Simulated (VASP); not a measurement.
# Nd2BeCl (Cmmm) in VASP: relaxation of cell and atoms with PBE

Aim: the relaxation of cell and atoms of Nd2BeCl with PBE.

All numbers are computed with VASP 6.6.1; they aren't measurements. Logs are shortened: lines on timing, memory, paths and dates and some standing lists are left out, and cuts for length are marked.

**1. The cell of the first run**

Symmetry: Cmmm, No. 65, orthorhombic system. Conventional cell: a = 5.712 Å, b = 8.069 Å, c = 4.198 Å, α = 90.00°, β = 90.00°, γ = 90.00°. Nd (site symmetry m2m) has 3 Cl at 2.40 to 3.29 Å and 2 Be at 2.66 Å and 3 Nd at 2.96 to 3.26 Å within 3.3 Å. Be (site symmetry mmm) has 4 Nd at 2.66 Å and 4 Cl at 3.54 Å within 3.6 Å. Cl (site symmetry mmm) has 6 Nd at 2.40 to 3.29 Å within 3.3 Å.

The cell was generated, and may not be a known phase.

**2. Relaxation of cell and atoms, PBE**

INCAR reads:

```
SYSTEM = Nd2BeCl
PREC = Accurate ; ENCUT = 600
EDIFF = 1E-7 ; ISMEAR = 0
SIGMA = 0.2 ; LREAL = .False.
LASPH = .True. ; NELM = 200
ALGO = Normal ; ISIF = 3
LWAVE = .False. ; LCHARG = .False.
GGA = PE ; IBRION = 2
NSW = 36 ; EDIFFG = -0.08
GGA_COMPAT = .False. ; NELMIN = 4
LMAXMIX = 6
```

KPOINTS reads:

```
regular mesh
0
Gamma
  4 4 5
  0 0 0
```

POSCAR reads:

```
Nd2BeCl
1.0
    2.8558603900     -4.0346652800      0.0000000000
    2.8558603900      4.0346652800      0.0000000000
    0.0000000000      0.0000000000      4.1976798900
Nd Be Cl
2 1 1
Direct
    0.7020468800      0.2979531200      0.0000000000
    0.2979531200      0.7020468800      0.0000000000
    0.5000000000      0.5000000000      0.5000000000
    0.0000000000      0.0000000000      0.0000000000
```

Potentials or basis: VASP PAW PBE potentials, release 64 (Nd_3, Be, Cl), 4f in core.

Launch:

```bash
$ cat potpaw_PBE.64/Nd_3/POTCAR potpaw_PBE.64/Be/POTCAR potpaw_PBE.64/Cl/POTCAR > POTCAR
$ mpirun -np 1 vasp_std > vasp.out
```

OUTCAR:

```text
SYSTEM = Nd2BeCl
   PREC = Accurate
   ENCUT = 600
   EDIFF = 1E-7
   ISMEAR = 0
   LREAL = .False.
   LASPH = .True.
   NELM = 200
   ISIF = 3
   GGA = PE
   IBRION = 2
   NSW = 36
   EDIFFG = -0.08
   NELMIN = 4

 ion  position               nearest neighbor table
   1  0.702  0.298  0.000-   4 2.40   3 2.66   3 2.66   2 2.96   2 2.96   2 3.26
   2  0.298  0.702  0.000-   4 2.40   3 2.66   3 2.66   1 2.96   1 2.96   1 3.26
   3  0.500  0.500  0.500-   1 2.66   2 2.66   1 2.66   2 2.66
   4  0.000  0.000  0.000-   1 2.40   2 2.40

  LATTYP: Found a base centered orthorhombic cell.
 ALAT       =     5.7117207800
 B/A-ratio  =     1.4127669875
 C/A-ratio  =     0.7349238612

  Lattice vectors:

 A1 = (   2.8558603900,  -4.0346652800,   0.0000000000)
 A2 = (   2.8558603900,   4.0346652800,   0.0000000000)
 A3 = (   0.0000000000,   0.0000000000,   4.1976798900)

Analysis of symmetry for initial positions (statically):
=====================================================================
 Subroutine PRICEL returns:
 Original cell was already a primitive cell.

 Routine SETGRP: Setting up the symmetry group for a
 base centered orthorhombic supercell.

 Subroutine GETGRP returns: Found  8 space group operations
 (whereof  8 operations were pure point group operations)
 out of a pool of  8 trial point group operations.

The static configuration has the point symmetry D_2h.

Analysis of symmetry for dynamics (positions and initial velocities):
=====================================================================
 Subroutine PRICEL returns:
 Original cell was already a primitive cell.

 Routine SETGRP: Setting up the symmetry group for a
 base centered orthorhombic supercell.

 Subroutine GETGRP returns: Found  8 space group operations
 (whereof  8 operations were pure point group operations)
 out of a pool of  8 trial point group operations.

The dynamic configuration has the point symmetry D_2h.

 Subroutine INISYM returns: Found  8 space group operations
 (whereof  8 operations are pure point group operations),
 and found     1 'primitive' translations

----------------------------------------------------------------------------------------

                                     Primitive cell

  volume of cell :      96.7350

  direct lattice vectors                    reciprocal lattice vectors
     2.855860390 -4.034665280  0.000000000     0.175078586 -0.123926017  0.000000000
     2.855860390  4.034665280  0.000000000     0.175078586  0.123926017  0.000000000
     0.000000000  0.000000000  4.197679890     0.000000000  0.000000000  0.238226836

  length of vectors
     4.943122747  4.943122747  4.197679890     0.214499812  0.214499812  0.238226836

  position of ions in fractional coordinates (direct lattice)
     0.702046880  0.297953120  0.000000000
     0.297953120  0.702046880  0.000000000
     0.500000000  0.500000000  0.500000000
     0.000000000  0.000000000  0.000000000

  ion indices of the primitive-cell ions
   primitive index   ion index
                 1           1
                 2           2
                 3           3
                 4           4

----------------------------------------------------------------------------------------

 KPOINTS: regular mesh

Automatic generation of k-mesh.
 Grid dimensions read from file:
 generate k-points for:    4    4    5

 Generating k-lattice:

  Cartesian coordinates                     Fractional coordinates (reciprocal lattice)
     0.043769647 -0.030981504  0.000000000     0.250000000  0.000000000  0.000000000
     0.043769647  0.030981504  0.000000000     0.000000000  0.250000000  0.000000000
     0.000000000  0.000000000  0.047645367     0.000000000  0.000000000  0.200000000

  Length of vectors
     0.053624953  0.053624953  0.047645367

  Shift w.r.t. Gamma in fractional coordinates (k-lattice)
     0.000000000  0.000000000  0.000000000

 Subroutine IBZKPT returns following result:
 ===========================================

 Found     21 irreducible k-points:

 Following reciprocal coordinates:
            Coordinates               Weight
  0.000000  0.000000  0.000000      1.000000
  0.250000 -0.000000  0.000000      4.000000
  0.500000 -0.000000  0.000000      2.000000
  0.250000  0.250000  0.000000      2.000000
  0.500000  0.250000  0.000000      4.000000
 -0.250000  0.250000  0.000000      2.000000
[... 13 lines left out ...]
 -0.250000  0.250000  0.400000      4.000000
  0.500000  0.500000  0.400000      2.000000
   k-points           NKPTS =     21   k-points in BZ     NKDIM =     21   number of bands    NBANDS=     19
   number of dos      NEDOS =    301   number of ions     NIONS =      4
   total plane-waves  NPLWV =  57600
   dimension x,y,z NGX =    40 NGY =   40 NGZ =   36
   dimension x,y,z NGXF=    80 NGYF=   80 NGZF=   72
   ions per type =               2   1   1
   NGX,Y,Z   is equivalent  to a cutoff of  13.45, 13.45, 14.26 a.u.
   NGXF,Y,Z  is equivalent  to a cutoff of  26.91, 26.91, 28.52 a.u.
 SYSTEM =  Nd2BeCl
   PREC   = accura    normal or accurate (medium, high low for compatibility)
   ISTART =      0    job   : 0-new  1-cont  2-samecut
   ICHARG =      2    charge: 1-file 2-atom 10-const
   ISPIN  =      1    spin polarized calculation?
   LNONCOLLINEAR =      F non collinear calculations
   LSORBIT =      F    spin-orbit coupling
   LASPH  =      T    aspherical Exc in radial PAW
   ENCUT  =  600.0 eV  44.10 Ry    6.64 a.u.   9.87  9.87  8.38*2*pi/ulx,y,z
   NELM   =    200;   NELMIN=  4; NELMDL= -5     # of ELM steps
   EDIFF  = 0.1E-06   stopping-criterion for ELM
   LREAL  =      F    real-space projection
   EDIFFG = -.8E-01   stopping-criterion for IOM
   NSW    =     36    number of steps for IOM
   IBRION =      2    ionic relax: 0-MD 1-quasi-New 2-CG
   NFREE  =      1    steps in history (QN), initial steepest desc. (CG)
   ISIF   =      3    stress and relaxation
   ISYM   =      2    0-nonsym 1-usesym 2-fastsym
   POTIM  = 0.5000    time-step for ionic-motion
   TEBEG  =    0.0;   TEEND  =   0.0 temperature during run
   PSTRESS=    0.0 pullay stress
   NELECT =      31.0000    total number of electrons
   NUPDOWN=      -1.0000    fix difference up-down
   EMIN   =  10.00;   EMAX   =-10.00  energy-range for DOS
   EFERMI =   0.00;   METHOD = LEGACY
   ISMEAR =     0;   SIGMA  =   0.20  broadening in eV -4-tet -1-fermi 0-gaus
   EFERMI_NEDOS =   21; number of points for ismear=-14 and -15
   IALGO  =     38    algorithm
   IMIX   =      4    mixing-type and parameters
     AMIX     =   0.40;   BMIX     =  1.00
     AMIX_MAG =   1.60;   BMIX_MAG =  1.00
  volume/ion in A,a.u.               =      24.18       163.20
  Fermi-wavevector in a.u.,A,eV,Ry     =   1.120299  2.117059 17.076276  1.255071
  Thomas-Fermi vector in A             =   2.256945
   LORBIT       =      0    0 simple, 1 ext, 2 COOP (PROOUT), +10 PAW based schemes
   GGA     = PE    functional components
   LHFCALC =     F    Hartree Fock is set to
   AEXX    =    0.0000 exact exchange contribution
   IVDW    =     0    specifies the selected vdW correction
   LEPSILON=     F    determine dielectric tensor
   LRPA    =     F    only Hartree local field effects (RPA)
 conjugate gradient relaxation of ions
 non-spin polarized calculation
 Gauss-broadening in eV      SIGMA  =   0.20
  energy-cutoff  :      600.00
  volume of cell :       96.74
 maximum number of plane-waves:      3250
   NGX = 19   NGY = 19   NGZ = 17

--------------------------------------- Ionic step        1  -------------------------------------------

 number of electron      30.9999999 magnetization

 Free energy of the ion-electron system (eV)
  ---------------------------------------------------
  ext. energy  EPLUGINS =         0.00000000
  ---------------------------------------------------
  free energy    TOTEN  =       -12.09637058 eV

  energy without entropy =      -12.00649218  energy(sigma->0) =      -12.05143138

 E-fermi :   4.0474     XC(G=0):  -9.5884

 val. band max:        4.0179815936   @ k =   0.5000   0.2500   0.2000
 cond. band min:       4.0689749507   @ k =   0.0000   0.0000   0.4000
 fundamental gap:      0.0509933571
 Fermi energy:         4.0474029323

 k-point     1 :       0.0000    0.0000    0.0000
  band No.  band energies     occupation
      1     -33.9368      2.00000
      2     -33.4176      2.00000
      3     -16.3993      2.00000
      4     -16.3454      2.00000
      5     -15.2736      2.00000
      6     -14.9331      2.00000
[... 11 lines left out ...]
     18       4.8093      0.00000
     19       5.6837      0.00000
[... 545 lines left out ...]
  FREE ENERGIE OF THE ION-ELECTRON SYSTEM (eV)
  ---------------------------------------------------
  free  energy   TOTEN  =       -13.7365316006 eV

  energy  without entropy=      -13.6005118680  energy(sigma->0) =      -13.66852173

[... ionic steps 4 to 22 ...]

--------------------------------------- Ionic step       23  -------------------------------------------

 number of electron      30.9999998 magnetization

------------------------ aborting loop because EDIFF is reached ----------------------------------------

  FORCE on cell =-STRESS in cart. coord.  units (eV):
  Direction    XX          YY          ZZ          XY          YZ          ZX
  --------------------------------------------------------------------------------------
  -------------------------------------------------------------------------------------
  Total       -0.7426619      0.4544384      0.1781832      0.0000000      0.0000000      0.0000000
  in kB       -8.9118507      5.4532044      2.1381767      0.0000000      0.0000000      0.0000000
  external PRESSURE =      -0.4401565 kB  Pullay stress =       0.0000000 kB
[... 61 lines left out ...]
  energy  without entropy=      -14.3950838661  energy(sigma->0) =      -14.46446926

--------------------------------------- Ionic step       25  -------------------------------------------

 number of electron      31.0000003 magnetization

 Free energy of the ion-electron system (eV)
  ---------------------------------------------------
  ext. energy  EPLUGINS =         0.00000000
  ---------------------------------------------------
  free energy    TOTEN  =       -14.54364544 eV

  energy without entropy =      -14.40920592  energy(sigma->0) =      -14.47642568

 E-fermi :   2.1837     XC(G=0):  -8.4791

 val. band max:        2.1731292872   @ k =   0.5000   0.5000   0.2000
 cond. band min:       2.2223140704   @ k =   0.5000   0.5000   0.2000
 fundamental gap:      0.0491847832
 Fermi energy:         2.1837457958

 k-point     1 :       0.0000    0.0000    0.0000
  band No.  band energies     occupation
      1     -36.0666      2.00000
      2     -36.0257      2.00000
      3     -17.5252      2.00000
      4     -17.4249      2.00000
      5     -17.2866      2.00000
      6     -16.9930      2.00000
[... 11 lines left out ...]
     18       4.0176      0.00000
     19       4.1500      0.00000
[... 469 lines left out ...]
  FREE ENERGIE OF THE ION-ELECTRON SYSTEM (eV)
  ---------------------------------------------------
  free  energy   TOTEN  =       -14.5436454408 eV

  energy  without entropy=      -14.4092059245  energy(sigma->0) =      -14.47642568

 reached required accuracy - stopping structural energy minimisation
```

Run time: 23 min. Hardware: 1 thread of AMD EPYC 7R43 (Zen 3), shared host; peak memory 0.22 GiB.

Results:

```
Free energy                           : -14.5436 eV
Relaxed volume                        : 32.53 Å³/atom
Relaxed cell                          : a = 6.286 Å, b = 6.286 Å, c = 3.475 Å, α = 90.00°, β = 90.00°, γ = 108.67°
Space group after relaxing (to 0.1 Å) : Cmmm (No. 65)
Energy gained by relaxing             : 611.8 meV/atom
Ionic steps                           : 25
Pressure after relaxing               : 0.1 GPa
Largest force after relaxing          : 0.037 eV/Å
Band gap on the k mesh                : zero (an odd number of electrons rules out a gap without spin polarisation)
```

Forces on the atoms (eV/Å):
```
Nd   0.000 -0.037  0.000
Nd   0.000  0.037  0.000
Be   0.000  0.000  0.000
Cl   0.000  0.000  0.000
```

Stress tensor (GPa, compression positive):
```
-0.07  0.00  0.00
 0.00  0.13  0.00
 0.00  0.00  0.18
```

Step by step:
```csv
step,energy change (eV),largest force (eV/Å),pressure (GPa),volume (Å³)
1,0.0000,2.7675,17.59,96.74
2,-1.4818,0.3747,-1.73,137.89
3,-1.6402,0.3762,1.42,122.18
4,-1.6427,0.4073,0.86,124.19
5,-1.6429,0.3997,1.02,123.60
6,-1.7268,0.5102,0.75,127.48
7,-1.9071,0.4889,0.01,139.19
8,-1.8458,0.5247,-0.56,162.94
9,-1.9532,0.2465,-0.38,148.01
10,-1.9951,0.1872,0.07,146.40
11,-2.0216,0.0788,0.76,144.04
12,-2.0399,0.1274,0.60,144.31
13,-2.0909,0.3136,0.12,145.01
14,-2.2157,0.5819,-0.70,145.81
15,-2.2792,0.3735,-1.76,144.88
16,-2.3074,0.4868,-1.28,145.81
17,-2.3167,0.4557,-1.44,145.65
18,-2.3347,0.3334,-1.38,143.93
19,-2.3355,0.3075,-1.36,143.55
20,-2.3602,0.2269,-0.89,141.25
21,-2.3778,0.0698,-0.04,137.63
22,-2.3928,0.0681,-0.06,136.61
23,-2.4291,0.0586,-0.04,133.52
24,-2.4375,0.0144,0.29,127.12
25,-2.4473,0.0372,0.08,130.11
```

Final structure:
```cif
data_structure
_symmetry_space_group_name_H-M 'P 1'
_symmetry_Int_Tables_number 1
_cell_length_a 6.2861
_cell_length_b 6.2861
_cell_length_c 3.4754
_cell_angle_alpha 90.000
_cell_angle_beta 90.000
_cell_angle_gamma 108.665
_cell_volume 130.11
loop_
_atom_site_label
_atom_site_type_symbol
_atom_site_fract_x
_atom_site_fract_y
_atom_site_fract_z
_atom_site_occupancy
Nd1 Nd 0.73661 0.26339 0.00000 1
Nd2 Nd 0.26339 0.73661 0.00000 1
Be1 Be 0.50000 0.50000 0.50000 1
Cl1 Cl 0.00000 0.00000 0.00000 1
```

Caveat: the volume moved by over 15 % at a fixed basis, so the end points are rough; spin-orbit coupling is left out, which moves the levels of the heavy elements; the 4f electrons are frozen in the core, so they carry no moment and show no levels; the run has no spin polarisation; the relaxation stopped at a loose force limit of 0.08 eV/Å, so its end isn't a converged minimum.

The gap in the log of VASP goes by the Fermi energy; the results here count the filled bands.